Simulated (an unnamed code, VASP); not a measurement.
One calculation of Li2ZrN3, two programs

```
Li Zr N
1.0
     4.07808    0.00000    0.00000
     0.00000    4.07808    0.00000
     0.00000    0.00000    5.17323
Li Zr N
2 1 3
Cartesian
  0.0000 2.0390 2.5866
  2.0390 0.0000 2.5866
  0.0000 0.0000 0.0000
  2.0390 2.0390 1.6571
  2.0390 2.0390 3.5161
  0.0000 0.0000 2.5866
```

Alike in both runs: task relaxation of cell and atoms; functional PBE; k mesh 4 × 4 × 4; occupations gaussian, width 0.1 eV; no spin polarisation.

|  | VASP | unnamed code |
| --- | --- | --- |
| version | VASP 6.6.1 | unnamed code |
| potentials or method | VASP PAW PBE potentials, release 64 (Li_sv, Zr_sv, N), cutoff 600 eV | scalar-relativistic, plane waves, PAW |
| valence electrons in the cell | 33 | 33 |

|  | VASP | unnamed code | unnamed code less VASP |
| --- | --- | --- | --- |
| gap on the k mesh at the Fermi level, each at its own relaxed structure (eV) | none | none | - |
| relaxed volume (Å³/atom) | 11.62 | 11.74 | +0.122 |
| relaxed length of the cell vector where the two differ most in proportion (Å) | 4.084 | 4.104 | +0.0200 |

A gap of «none» marks a metal or a gap that the smearing closes.

The k mesh is coarse, so the values compare programs but aren't converged. Noted on VASP's run: the cutoff is under 1.25 times that of the potentials, so the pressure is a little rough; the volume moved by over 15 %.

How long it took:

- unnamed code: 67 s of wall time on 1 thread of an Intel Xeon at 2.5 GHz (Skylake/Cascade Lake), started by `dft run input.yaml --threads 1 --pin off --max-ram 2560MiB --backend cpu --events-out ev --progress --plain --runs-dir out`.

Each time is that of a single run on a shared host, so it is rough. The unnamed code's time covers its whole relaxation, of 12 steps. The unnamed code was a development build.
